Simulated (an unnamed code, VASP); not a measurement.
**C in VASP and in the unnamed code**

```
C
1.0
     2.51292    0.00000    0.00000
    -1.25646    2.17625    0.00000
     0.00000    0.00000    6.15533
C
6
Direct
  0.00000 0.00000 0.00000
  0.00000 0.00000 0.25000
  0.33333 0.66667 0.33333
  0.33333 0.66667 0.58333
  0.66667 0.33333 0.66667
  0.66667 0.33333 0.91667
```

Alike in both runs: functional PBEsol; k mesh 12 × 12 × 4; occupations gaussian, width 0.02 eV; no spin polarisation.

The unnamed code relaxed the structure, and its values are those at the end. VASP's run is a single point on that final structure, the one shown.

```csv
,VASP,unnamed code
version,VASP 6.6.1,unnamed code
potentials or method,"VASP PAW PBE potentials, release 64 (C_h)","scalar-relativistic, plane waves, PAW"
plane-wave cutoff (eV),1300,420
valence electrons in the cell,24,24
```

|  | VASP | unnamed code | unnamed code less VASP |
| --- | --- | --- | --- |
| gap on the k mesh at the Fermi level (eV) | 4.11 | 4.11 | +0.001 |
| least direct gap on the mesh (eV) | 5.57 | 5.57 | -0.004 |
| pressure (GPa) | 0.1 | 0.0 | -0.13 |

VASP's potentials were made for PBE, not for PBEsol.

Run times:

- unnamed code: 9.3 s of wall time on 1 thread of an Intel Xeon 6975P-C (Granite Rapids), started by `dft run input.yaml --threads 1 --pin off --max-ram 2560MiB --backend cpu --events-out ev --progress --plain --runs-dir out`.

Each time is that of a single run on a shared host, so it is rough. The unnamed code's time covers its whole relaxation, of 7 steps. The unnamed code was a development build.
